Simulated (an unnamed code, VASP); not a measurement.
One calculation of HfTe2W2, two programs

```
Hf Te W
1.0
    -2.43130    2.43130    4.76886
     2.43130   -2.43130    4.76886
     2.43130    2.43130   -4.76886
Hf Te W
1 2 2
Direct
  0.00000 0.00000 0.00000
  0.75000 0.25000 0.50000
  0.25000 0.75000 0.50000
  0.62373 0.62373 0.00000
  0.37627 0.37627 0.00000
```

Change from the starting cell: species swapped into the EuSi2Au2 type (I4/mmm, No. 139).

Alike in both runs: functional PBE; k mesh 6 × 6 × 6; occupations gaussian, width 0.1 eV; no spin polarisation.

The unnamed code relaxed the structure, and its values are those at the end. VASP's run is a single point on that final structure, the one shown.

|  | VASP | unnamed code |
| --- | --- | --- |
| version | VASP 6.6.1 | unnamed code |
| potentials or method | VASP PAW PBE potentials, release 64 (Hf_pv, Te, W_sv) | scalar-relativistic, plane waves, PAW |
| plane-wave cutoff (eV) | 520 | 420 |
| valence electrons in the cell | 50 | 86 |

```tsv
	VASP	unnamed code	unnamed code less VASP
gap on the k mesh at the Fermi level (eV)	none	none	-
pressure (GPa)	0.0	0.0	0.00
rms of the force components (eV/Å)	0.047	0.000	-0.0469
```

A gap of «none» marks a metal or a gap that the smearing closes. With one functional, cell and mesh, what is left measures potentials, basis and numerics. VASP's potentials hold 50 valence electrons a cell and the unnamed code's 86, so a difference there can come from the potentials and not from the codes.

Spin-orbit coupling is off throughout.

Cost of the runs:

- unnamed code: 66 s of wall time on 1 thread of an Intel Xeon Platinum 8259CL (Skylake/Cascade Lake), started by `dft run input.yaml --threads 1 --pin off --max-ram 2560MiB --backend cpu --events-out ev --progress --plain --runs-dir out`.

Each run was timed once on a shared host, so it is rough. The unnamed code's time covers its whole relaxation, of 6 steps. The unnamed code was a development build. These times show the scale of the cost.
